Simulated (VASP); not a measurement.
# Ti (P6/mmm) in VASP: a series of runs

Runs on Ti. Level: PBE. Tasks: single point.

All numbers are computed with VASP 6.6.1; they aren't measurements. Logs are shortened: lines on timing, memory, paths and dates and some standing lists are left out, and cuts for length are marked.

**1. The cell of the first run**

Symmetry: P6/mmm, No. 191, hexagonal system. The conventional cell has a = 4.518 Å, b = 4.518 Å, c = 2.792 Å, α = 90.00°, β = 90.00°, γ = 120.00°. Ti (site symmetry 6/mmm) has 14 Ti at 2.79 to 2.96 Å within 3.7 Å. Within 3.4 Å of Ti (site symmetry -6m2) lie 11 Ti at 2.61 to 2.96 Å.

This isn't the form of Ti at room conditions, which is hcp.

**2. Single point, PBE, collinear spin (16.46 Å³/atom)**

INCAR

```
SYSTEM = Ti
PREC     = Accurate       ! precision mode
ENCUT    = 520            ! plane-wave cutoff, eV
EDIFF    = 1E-7           ! SCF threshold, eV
ISMEAR   = -1             ! smearing method
SIGMA    = 0.05           ! smearing width, eV
LREAL    = .FALSE.        ! projectors in reciprocal space
LASPH    = .TRUE.         ! aspherical terms in the spheres
NELM     = 150            ! most SCF steps
ALGO     = Normal         ! electronic algorithm
ISIF     = 2              ! what is computed and relaxed
LWAVE    = .FALSE.        ! write WAVECAR
LCHARG   = .FALSE.        ! write CHGCAR
ISPIN    = 2              ! spin polarisation
MAGMOM   = 1 1 1          ! initial moments
LORBIT   = 11             ! projections on sites
LMAXMIX  = 4              ! l up to which the mixer works
GGA      = PE             ! functional
NBANDS   = 29             ! bands
```

KPOINTS

```
Automatic mesh
0
G
  9 9 13
  0 0 0
```

POSCAR

```
Ti
1.0
    4.5184603498      0.0000000000      0.0000000000
   -2.2592301749      3.9131014489      0.0000000000
    0.0000000000      0.0000000000      2.7922097261
Ti
3
Direct
    0.0000000000      0.0000000000      0.0000000000
    0.3333333333      0.6666666667      0.5000000000
    0.6666666667      0.3333333333      0.5000000000
```

Potentials or basis: VASP PAW PBE potentials, release 64 (Ti_sv).

The run is started by

```
$ cat potpaw_PBE.64/Ti_sv/POTCAR > POTCAR
$ mpirun -np 1 vasp_std > vasp.out
```

OUTCAR:

```text
SYSTEM = Ti
   PREC = Accurate
   ENCUT = 520
   EDIFF = 1E-7
   ISMEAR = -1
   LREAL = .FALSE.
   LASPH = .TRUE.
   NELM = 150
   ISIF = 2
   ISPIN = 2
   LORBIT = 11
   GGA = PE

 ion  position               nearest neighbor table
   1  0.000  0.000  0.000-
   2  0.333  0.667  0.500-   3 2.61   3 2.61   3 2.61
   3  0.667  0.333  0.500-   2 2.61   2 2.61   2 2.61

  LATTYP: Found a hexagonal cell.
 ALAT       =     4.5184603498
 C/A-ratio  =     0.6179560093

  Lattice vectors:

 A1 = (   4.5184603498,   0.0000000000,   0.0000000000)
 A2 = (  -2.2592301749,   3.9131014489,   0.0000000000)
 A3 = (   0.0000000000,   0.0000000000,   2.7922097261)

Analysis of symmetry for initial positions (statically):
=====================================================================
 Subroutine PRICEL returns:
 Original cell was already a primitive cell.

 Routine SETGRP: Setting up the symmetry group for a
 hexagonal supercell.

 Subroutine GETGRP returns: Found 24 space group operations
 (whereof 24 operations were pure point group operations)
 out of a pool of 24 trial point group operations.

The static configuration has the point symmetry D_6h.

Analysis of symmetry for dynamics (positions and initial velocities):
=====================================================================
 Subroutine PRICEL returns:
 Original cell was already a primitive cell.

 Routine SETGRP: Setting up the symmetry group for a
 hexagonal supercell.

 Subroutine GETGRP returns: Found 24 space group operations
 (whereof 24 operations were pure point group operations)
 out of a pool of 24 trial point group operations.

The dynamic configuration has the point symmetry D_6h.

Analysis of structural, dynamic, and magnetic symmetry:
=====================================================================
 Subroutine PRICEL returns:
 Original cell was already a primitive cell.

 Routine SETGRP: Setting up the symmetry group for a
 hexagonal supercell.

 Subroutine GETGRP returns: Found 24 space group operations
 (whereof 24 operations were pure point group operations)
 out of a pool of 24 trial point group operations.

The overall configuration has the point symmetry D_6h.

 Subroutine INISYM returns: Found 24 space group operations
 (whereof 24 operations are pure point group operations),
 and found     1 'primitive' translations

----------------------------------------------------------------------------------------

                                     Primitive cell
[... 118 lines left out ...]
   GGA     = PE    functional components
   LHFCALC =     F    Hartree Fock is set to
   AEXX    =    0.0000 exact exchange contribution
   IVDW    =     0    specifies the selected vdW correction
   LEPSILON=     F    determine dielectric tensor
   LRPA    =     F    only Hartree local field effects (RPA)
 spin polarized calculation
  energy-cutoff  :      520.00
  volume of cell :       49.37
 maximum number of plane-waves:      1354
 NGX is ok and might be reduce to    36

 number of electron      36.0000008 magnetization      -0.0000225

 number of electron      36.0000008 magnetization       0.0000238

 Free energy of the ion-electron system (eV)
  ---------------------------------------------------
  ext. energy  EPLUGINS =         0.00000000
  ---------------------------------------------------
  free energy    TOTEN  =       -23.50569730 eV

  energy without entropy =      -23.48325316  energy(sigma->0) =      -23.49447523

 E-fermi :   8.7941     XC(G=0): -11.7545

 val. band max:        8.7905077227   @ k =   0.3333   0.1111   0.0000
 cond. band min:       8.7974734300   @ k =   0.3333   0.2222   0.3846
 fundamental gap:      0.0069657072
 Fermi energy:         8.7940819770

 spin component 1

 k-point     1 :       0.0000    0.0000    0.0000
  band No.  band energies     occupation
      1     -48.0128      1.00000
      2     -47.7541      1.00000
      3     -47.5699      1.00000
      4     -24.3389      1.00000
      5     -24.3389      1.00000
      6     -24.2541      1.00000
[... 757 lines left out ...]
     28      12.3862      0.00000
     29      12.3862      0.00000

 [... further k-points ...]

 spin component 2

 k-point     1 :       0.0000    0.0000    0.0000
  band No.  band energies     occupation
      1     -48.0129      1.00000
      2     -47.7540      1.00000
      3     -47.5698      1.00000
      4     -24.3390      1.00000
      5     -24.3390      1.00000
      6     -24.2540      1.00000
[... 757 lines left out ...]
     28      12.3862      0.00000
     29      12.3862      0.00000

 [... further k-points ...]

------------------------ aborting loop because EDIFF is reached ----------------------------------------

  FORCE on cell =-STRESS in cart. coord.  units (eV):
  Direction    XX          YY          ZZ          XY          YZ          ZX
  --------------------------------------------------------------------------------------
  -------------------------------------------------------------------------------------
  Total        1.3879088      1.3879088      1.5359637      0.0000000      0.0000000     -0.0000000
  in kB       45.0414019     45.0414019     49.8461830      0.0000000      0.0000000     -0.0000000
  external PRESSURE =      46.6429956 kB  Pullay stress =       0.0000000 kB

 VOLUME and BASIS-vectors are now :
 -----------------------------------------------------------------------------
  energy-cutoff  :      520.00
  volume of cell :       49.37
      direct lattice vectors                 reciprocal lattice vectors
     4.518460350  0.000000000  0.000000000     0.221314324  0.127775885  0.000000000
    -2.259230175  3.913101449  0.000000000     0.000000000  0.255551770  0.000000000
     0.000000000  0.000000000  2.792209726     0.000000000  0.000000000  0.358139287

 POSITION                                       TOTAL-FORCE (eV/Angst)
 -----------------------------------------------------------------------------------
      0.00000      0.00000      0.00000        -0.000000      0.000000     -0.000000
     -0.00000      2.60873      1.39610        -0.000000      0.000000      0.000000
      2.25923      1.30437      1.39610         0.000000      0.000000     -0.000000
 -----------------------------------------------------------------------------------
    total drift:                                0.000000      0.000000     -0.000000

  FREE ENERGIE OF THE ION-ELECTRON SYSTEM (eV)
  ---------------------------------------------------
  free  energy   TOTEN  =       -23.5056972978 eV

  energy  without entropy=      -23.4832531565  energy(sigma->0) =      -23.49447523

 total charge

# of ion       s       p       d       tot
------------------------------------------
    1        2.249   6.154   1.829  10.233
    2        2.255   6.118   1.990  10.363
    3        2.255   6.118   1.990  10.363
--------------------------------------------------
tot          6.759  18.390   5.809  30.958

 magnetization (x)

# of ion       s       p       d       tot
------------------------------------------
    1       -0.000  -0.000  -0.000  -0.000
    2        0.000   0.000   0.000   0.000
    3        0.000   0.000   0.000   0.000
--------------------------------------------------
tot          0.000  -0.000   0.000   0.000
```

stdout:

```text
POSCAR found type information on POSCAR Ti
 POSCAR found :  1 types and       3 ions
 scaLAPACK will be used
 LDA part: xc-table for (Slater+PW92), standard interpolation
 POSCAR, INCAR and KPOINTS ok, starting setup
 FFT: planning ... GRIDC
 FFT: planning ... GRID_SOFT
 FFT: planning ... GRID
 WAVECAR not read
 entering main loop
```

Wall time 2.1 min (1 thread of Intel Xeon 6975P-C (Granite Rapids), shared host); peak memory 0.3 GiB.

Results:

```
Free energy                                           : -23.5057 eV
Pressure                                              : 4.7 GPa
Band gap on the k mesh                                : zero (filled and empty bands overlap)
Net moment                                            : 0.00 μB per cell
Valence electrons inside the program's atomic spheres : Ti 10.23, 10.36 (each value once)
```

Levels at points of the mesh, in eV from the Fermi level:
Spin up:
```
           k point  band 14  band 15  band 16  band 17  band 18  band 19  band 20  band 21  band 22  band 23
(0.00, 0.00, 0.00)    -2.04    -0.71    -0.71    -0.62    -0.62    -0.02     0.71     1.35     1.35     1.90
```
Spin down:
```
           k point  band 15  band 16  band 17  band 18  band 19  band 20  band 21  band 22
(0.00, 0.00, 0.00)    -0.71    -0.71    -0.62    -0.62    -0.02     0.71     1.35     1.35
```

Caveat: the cell stands under pressure.

**3. Single point, PBE, collinear spin (17.14 Å³/atom)**

This run uses another cell than the first one, of 17.14 Å³/atom.

INCAR

```
SYSTEM = Ti
ALGO = Normal ; EDIFF = 1E-6
ENCUT = 520 ; GGA = PE
ISIF = 2 ; ISMEAR = -1
ISPIN = 2 ; LASPH = .True.
LCHARG = .True. ; LELF = .True.
LMAXMIX = 4 ; LORBIT = 11
LREAL = .False. ; LVHAR = .True.
LWAVE = .False. ; MAGMOM = 1 1 1
NBANDS = 29 ; NELM = 150
PREC = Accurate ; SIGMA = 0.05
```

KPOINTS

```
k-points
0
Gamma
  9 9 13
  0 0 0
```

POSCAR

```
Ti
1.0
    4.5803647594      0.0000000000      0.0000000000
   -2.2901823797      3.9667122403      0.0000000000
    0.0000000000      0.0000000000      2.8304639280
Ti
3
Direct
    0.0000000000      0.0000000000      0.0000000000
    0.3333333333      0.6666666667      0.5000000000
    0.6666666667      0.3333333333      0.5000000000
```

Potentials or basis: VASP PAW PBE potentials, release 64 (Ti_sv).

The run is started by

```
$ cat potpaw_PBE.64/Ti_sv/POTCAR > POTCAR
$ mpirun -np 1 vasp_std > vasp.out
```

OUTCAR:

```text
SYSTEM = Ti
   EDIFF = 1E-6
   ENCUT = 520
   GGA = PE
   ISIF = 2
   ISMEAR = -1
   ISPIN = 2
   LASPH = .True.
   LORBIT = 11
   LREAL = .False.
   NELM = 150
   PREC = Accurate

 ion  position               nearest neighbor table
   1  0.000  0.000  0.000-
   2  0.333  0.667  0.500-   3 2.64   3 2.64   3 2.64
   3  0.667  0.333  0.500-   2 2.64   2 2.64   2 2.64

  LATTYP: Found a hexagonal cell.
 ALAT       =     4.5803647594
 C/A-ratio  =     0.6179560093

  Lattice vectors:

 A1 = (   4.5803647594,   0.0000000000,   0.0000000000)
 A2 = (  -2.2901823797,   3.9667122403,   0.0000000000)
 A3 = (   0.0000000000,   0.0000000000,   2.8304639280)

Analysis of symmetry for initial positions (statically):
=====================================================================
 Subroutine PRICEL returns:
 Original cell was already a primitive cell.

 Routine SETGRP: Setting up the symmetry group for a
 hexagonal supercell.

 Subroutine GETGRP returns: Found 24 space group operations
 (whereof 24 operations were pure point group operations)
 out of a pool of 24 trial point group operations.

The static configuration has the point symmetry D_6h.

Analysis of symmetry for dynamics (positions and initial velocities):
=====================================================================
 Subroutine PRICEL returns:
 Original cell was already a primitive cell.

 Routine SETGRP: Setting up the symmetry group for a
 hexagonal supercell.

 Subroutine GETGRP returns: Found 24 space group operations
 (whereof 24 operations were pure point group operations)
 out of a pool of 24 trial point group operations.

The dynamic configuration has the point symmetry D_6h.

Analysis of structural, dynamic, and magnetic symmetry:
=====================================================================
 Subroutine PRICEL returns:
 Original cell was already a primitive cell.
[... 155 lines left out ...]
  ---------------------------------------------------
  free energy    TOTEN  =       -23.53419968 eV

  energy without entropy =      -23.51170266  energy(sigma->0) =      -23.52295117

 E-fermi :   8.3513     XC(G=0): -11.5596

 val. band max:        8.3504082582   @ k =   0.3333   0.1111   0.0000
 cond. band min:       8.3541945324   @ k =   0.3333   0.3333   0.3077
 fundamental gap:      0.0037862742
 Fermi energy:         8.3513447013

 spin component 1

 k-point     1 :       0.0000    0.0000    0.0000
  band No.  band energies     occupation
      1     -48.5320      1.00000
      2     -48.2712      1.00000
      3     -48.1090      1.00000
      4     -24.8440      1.00000
      5     -24.8440      1.00000
      6     -24.7324      1.00000
[... 757 lines left out ...]
     28      11.7667      0.00000
     29      11.7667      0.00000

 [... further k-points ...]

 spin component 2

 k-point     1 :       0.0000    0.0000    0.0000
  band No.  band energies     occupation
      1     -48.5332      1.00000
      2     -48.2704      1.00000
      3     -48.1082      1.00000
      4     -24.8451      1.00000
      5     -24.8451      1.00000
      6     -24.7315      1.00000
[... 757 lines left out ...]
     28      11.7664      0.00000
     29      11.7664      0.00000

 [... further k-points ...]

------------------------ aborting loop because EDIFF is reached ----------------------------------------

  FORCE on cell =-STRESS in cart. coord.  units (eV):
  Direction    XX          YY          ZZ          XY          YZ          ZX
  --------------------------------------------------------------------------------------
  -------------------------------------------------------------------------------------
  Total       -0.0751962     -0.0751962     -0.0297158      0.0000000     -0.0000000     -0.0000000
  in kB       -2.3427089     -2.3427089     -0.9257828      0.0000000     -0.0000000     -0.0000000
  external PRESSURE =      -1.8704002 kB  Pullay stress =       0.0000000 kB

 VOLUME and BASIS-vectors are now :
 -----------------------------------------------------------------------------
  energy-cutoff  :      520.00
  volume of cell :       51.43
      direct lattice vectors                 reciprocal lattice vectors
     4.580364759  0.000000000  0.000000000     0.218323224  0.126048972  0.000000000
    -2.290182380  3.966712240  0.000000000     0.000000000  0.252097944  0.000000000
     0.000000000  0.000000000  2.830463928     0.000000000  0.000000000  0.353298973

 POSITION                                       TOTAL-FORCE (eV/Angst)
 -----------------------------------------------------------------------------------
      0.00000      0.00000      0.00000         0.000000      0.000000      0.000000
     -0.00000      2.64447      1.41523        -0.000000      0.000000     -0.000000
      2.29018      1.32224      1.41523         0.000000      0.000000      0.000000
 -----------------------------------------------------------------------------------
    total drift:                                0.000000      0.000000     -0.000000

  FREE ENERGIE OF THE ION-ELECTRON SYSTEM (eV)
  ---------------------------------------------------
  free  energy   TOTEN  =       -23.5341996840 eV

  energy  without entropy=      -23.5117026636  energy(sigma->0) =      -23.52295117

 total charge

# of ion       s       p       d       tot
------------------------------------------
    1        2.241   6.143   1.802  10.185
    2        2.247   6.111   1.954  10.312
    3        2.247   6.111   1.954  10.312
--------------------------------------------------
tot          6.734  18.365   5.710  30.809

 magnetization (x)

# of ion       s       p       d       tot
------------------------------------------
    1       -0.000  -0.000  -0.001  -0.001
    2        0.000   0.000   0.001   0.001
    3        0.000   0.000   0.001   0.001
--------------------------------------------------
tot          0.000  -0.000   0.000   0.000
```

stdout:

```text
POSCAR found type information on POSCAR Ti
 POSCAR found :  1 types and       3 ions
 scaLAPACK will be used
 LDA part: xc-table for (Slater+PW92), standard interpolation
 POSCAR, INCAR and KPOINTS ok, starting setup
 FFT: planning ... GRIDC
 FFT: planning ... GRID_SOFT
 FFT: planning ... GRID
 WAVECAR not read
 entering main loop
```

It took 1.9 min on 1 thread of Intel Xeon 6975P-C (Granite Rapids), shared host; peak memory 0.31 GiB.

What came out:

- Free energy: -23.5342 eV
- Pressure: -0.2 GPa
- Band gap on the k mesh: zero (filled and empty bands overlap)
- Net moment: 0.00 μB per cell
- Valence electrons inside the program's atomic spheres: Ti 10.19, 10.31 (each value once)

Levels at points of the mesh, in eV from the Fermi level:
Spin up:
| k point | band 14 | band 15 | band 16 | band 17 | band 18 | band 19 | band 20 | band 21 | band 22 | band 23 |
| --- | --- | --- | --- | --- | --- | --- | --- | --- | --- | --- |
| (0.00, 0.00, 0.00) | -1.93 | -0.70 | -0.70 | -0.61 | -0.61 | -0.03 | 0.68 | 1.30 | 1.30 | 1.82 |
Spin down:
| k point | band 14 | band 15 | band 16 | band 17 | band 18 | band 19 | band 20 | band 21 | band 22 | band 23 |
| --- | --- | --- | --- | --- | --- | --- | --- | --- | --- | --- |
| (0.00, 0.00, 0.00) | -1.93 | -0.70 | -0.70 | -0.61 | -0.61 | -0.02 | 0.68 | 1.30 | 1.30 | 1.82 |
